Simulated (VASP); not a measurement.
Wanted: the native input for a VASP 6.6.1 run.

```
Task                   : single point
Functional             : LDA
Potentials or basis    : VASP PAW LDA potentials, release 64 (Mg, Se)
Cutoff                 : 600 eV
k mesh                 : 8 × 8 × 8
Occupations            : gaussian, width 0.02 eV
Spin                   : no spin polarisation
Dipole correction      : no
Further INCAR settings : ALGO = Normal; EDIFF = 1e-06; NBANDS = 11
```

The structure of MgSe (lda) lies in POSCAR:

```
MgSe
1.0
    0.0000000000      2.9357424673      2.9357424673
    2.9357424673      0.0000000000      2.9357424673
    2.9357424673      2.9357424673      0.0000000000
Mg Se
1 1
Direct
    0.0000000000      0.0000000000      0.0000000000
    0.2500000000      0.2500000000      0.2500000000
```

One way to write it, as run:

INCAR

```
SYSTEM = MgSe
PREC = Accurate
ENCUT = 600
EDIFF = 1E-6
ISMEAR = 0
SIGMA = 0.02
LREAL = .False.
LASPH = .True.
NELM = 120
ALGO = Normal
ISIF = 2
LWAVE = .False.
LCHARG = .False.
NBANDS = 11
GGA_COMPAT = .False.
```

KPOINTS

```
Automatic mesh
0
Gamma
  8 8 8
  0 0 0
```

Potentials or basis: VASP PAW LDA potentials, release 64 (Mg, Se).

Launch:

```sh
$ cat potpaw_LDA.64/Mg/POTCAR potpaw_LDA.64/Se/POTCAR > POTCAR
$ mpirun -np 1 vasp_std > vasp.out
```

Results of the run:

* Pressure: -0.2 GPa
* Band gap on the k mesh: 2.57 eV, direct

Wall time 8.4 s on 1 thread of Intel(R) Xeon(R) Platinum 8488C (Sapphire Rapids), with other jobs on the host, peak memory 0.17 GiB.
